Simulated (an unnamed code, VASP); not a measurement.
## Two plane-wave programs on Be

The input INCAR:

```
PREC = Accurate
ENCUT = 520
EDIFF = 1E-6
ISMEAR = 0
SIGMA = 0.15
LREAL = False
LASPH = True
NELM = 100
ALGO = Fast
ISIF = 2
LWAVE = False
LCHARG = True
GGA = PE
IVDW = 12
LELF = True
LVHAR = True
NBANDS = 9
```

Contents of KPOINTS:

```
Automatic mesh
0
Gamma
  24 24 12
```

File POSCAR:

```
Be
1.0
    2.2141966284      0.0000000000      0.0000000000
   -1.1070983142      1.9175505292      0.0000000000
    0.0000000000      0.0000000000      3.5001053904
Be
2
Direct
    0.2793944392      0.6425212795      0.2500000000
    0.7206055608      0.3574787205      0.7500000000
```

Input for the unnamed code:

```yaml
crystal:
  lattice:
    - [2.2141966284, 0.0, 0.0]
    - [-1.1070983142, 1.9175505292, 0.0]
    - [0.0, 0.0, 3.5001053904]
  atoms:
    - { symbol: Be, position: [0.2793944392, 0.6425212795, 0.25] }
    - { symbol: Be, position: [0.7206055608, 0.3574787205, 0.75] }
basis:
  ecutwfc: 520.0
kpoints:
  mp_grid: { grid: [24, 24, 12] }
hamiltonian:
  xc: pbe
  dispersion: d3bj
scf:
  occupations: { method: gaussian, width: 0.15 }
output:
  forces: true
  stress: true
  eigenvalues: true
  write_density: true
  write_potential: true
  elf: true
  volumetric_format: npy
```

Change from the starting cell: mode 4 frozen in at -0.093 Å and mode 5 at -0.046 Å (largest displacements).

Alike in both runs: task single point; functional PBE; dispersion D3(BJ); k mesh 24 × 24 × 12; occupations gaussian, width 0.15 eV; no spin polarisation.

|  | VASP | unnamed code |
| --- | --- | --- |
| version | VASP 6.6.1 | unnamed code |
| potentials or method | VASP PAW PBE potentials, release 64 (Be) | scalar-relativistic, plane waves, PAW |
| plane-wave cutoff (eV) | 520 | 520 |
| valence electrons in the cell | 4 | 4 |

The unnamed code gave:

| Item | Value |
| --- | --- |
| gap on the k mesh at the Fermi level (eV) | none |
| pressure (GPa) | 1.1 |
| traceless stress, the component that is largest in VASP (GPa) | 5.14 |
| rms of the force components (eV/Å) | 0.559 |

Problem. What did VASP give for the same quantities?

Solution. gap on the k mesh at the Fermi level (eV): none; pressure (GPa): 1.3; traceless stress, the component that is largest in VASP (GPa): 5.16; rms of the force components (eV/Å): 0.559.

Atom by atom the forces differ by 0.000 eV/Å (rms over components). A gap of «none» marks a metal or a gap that the smearing closes.

Time and hardware:

|  | unnamed code | VASP |
| --- | --- | --- |
| wall time | 22 s | not given |
| run on | 1 thread | 1 core |
| processor | Arm Neoverse V1 | Intel Xeon 6975P-C (Granite Rapids) |
| launch command | `dft run input.yaml --threads 1 --pin off --max-ram 2048MiB --backend cpu --events-out ev --progress --plain --runs-dir out` | `mpirun -np 1 vasp_std > vasp.out` |

Each run was timed once on a host shared with other jobs, which can slow it. A time includes anything else that the run computed. The unnamed code was a development build. These times show the scale of the cost.
